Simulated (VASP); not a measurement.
Here is a VASP 6.6.1 calculation.

POSCAR

```
LiMg
1.0
    3.2085205050      0.0000000000      0.0000000000
    0.0000000000      3.2085205050      0.0000000000
    0.0000000000      0.0000000000      3.2077926618
Li Mg
1 1
Direct
    0.0000000000      0.0000000000      0.0000000000
    0.5000000000      0.5000000000      0.5000000000
```

File INCAR.step1:

```
SYSTEM = LiMg
ALGO     = Normal         ! electronic algorithm
EDIFF    = 1E-4           ! SCF threshold, eV
ENCUT    = 600            ! plane-wave cutoff, eV
GGA      = PE             ! functional
ISMEAR   = 0              ! smearing method
LASPH    = .True.         ! aspherical terms in the spheres
LCHARG   = .False.        ! write CHGCAR
LREAL    = .False.        ! projectors in reciprocal space
LWAVE    = .True.         ! write WAVECAR
NELM     = 80             ! most SCF steps
PREC     = Accurate       ! precision mode
SIGMA    = 0.1            ! smearing width, eV
```

INCAR.step2

```
SYSTEM = LiMg
ALGO     = Normal         ! electronic algorithm
EDIFF    = 1E-6           ! SCF threshold, eV
EDIFFG   = -0.008         ! ionic threshold
ENCUT    = 600            ! plane-wave cutoff, eV
IBRION   = 2              ! ionic algorithm
ISIF     = 3              ! what is computed and relaxed
ISMEAR   = 0              ! smearing method
ISTART   = 1            
LASPH    = .True.         ! aspherical terms in the spheres
LCHARG   = .False.        ! write CHGCAR
LMIXTAU  = .True.       
LREAL    = .False.        ! projectors in reciprocal space
LWAVE    = .False.        ! write WAVECAR
METAGGA  = R2SCAN         ! meta-GGA
NELM     = 80             ! most SCF steps
NSW      = 70             ! ionic steps
PREC     = Accurate       ! precision mode
PSTRESS  = 120.0        
SIGMA    = 0.1            ! smearing width, eV
```

KPOINTS

```
k-points
0
Gamma
  14 14 14
  0 0 0
```

Potentials or basis: VASP PAW PBE potentials, release 64 (Li_sv, Mg).

Run with:

```bash
$ cat potpaw_PBE.64/Li_sv/POTCAR potpaw_PBE.64/Mg/POTCAR > POTCAR
$ cp INCAR.step1 INCAR
$ mpirun -np 1 vasp_std > vasp.out
$ cp INCAR.step2 INCAR
$ mpirun -np 1 vasp_std > vasp.out
```

Q: Predict the relaxed volume.

A: 15.37 Å³/atom.

Q: What does it give for the relaxed cell?

A: a = 3.133 Å, b = 3.133 Å, c = 3.132 Å, α = 90.00°, β = 90.00°, γ = 90.00°.

Q: What does it give for the space group after relaxing (to 0.1 Å)?

A: Pm-3m (No. 221).

Final structure:
```xyz
2
Lattice="3.1329 0.0000 0.0000 0.0000 3.1329 0.0000 0.0000 0.0000 3.1321" Properties=species:S:1:pos:R:3 pbc="T T T"
Li    0.0000    0.0000    0.0000
Mg    1.5664    1.5664    1.5661
```

Caveat: the cutoff is under 1.25 times the usual one of these potentials, so pressure, stress and relaxed cells hold a basis-set (Pulay) error; the cell is relaxed towards a set pressure, so the run minimises the enthalpy, not the energy; the PAW data sets were made with another functional, which shifts forces and pressure a little.

Time and hardware: the r2SCAN cell relaxation behind this (2 atoms in its input) took 3.9 min of wall time on one MPI rank of Intel Xeon 6975P-C (Granite Rapids). The host was shared with other jobs.
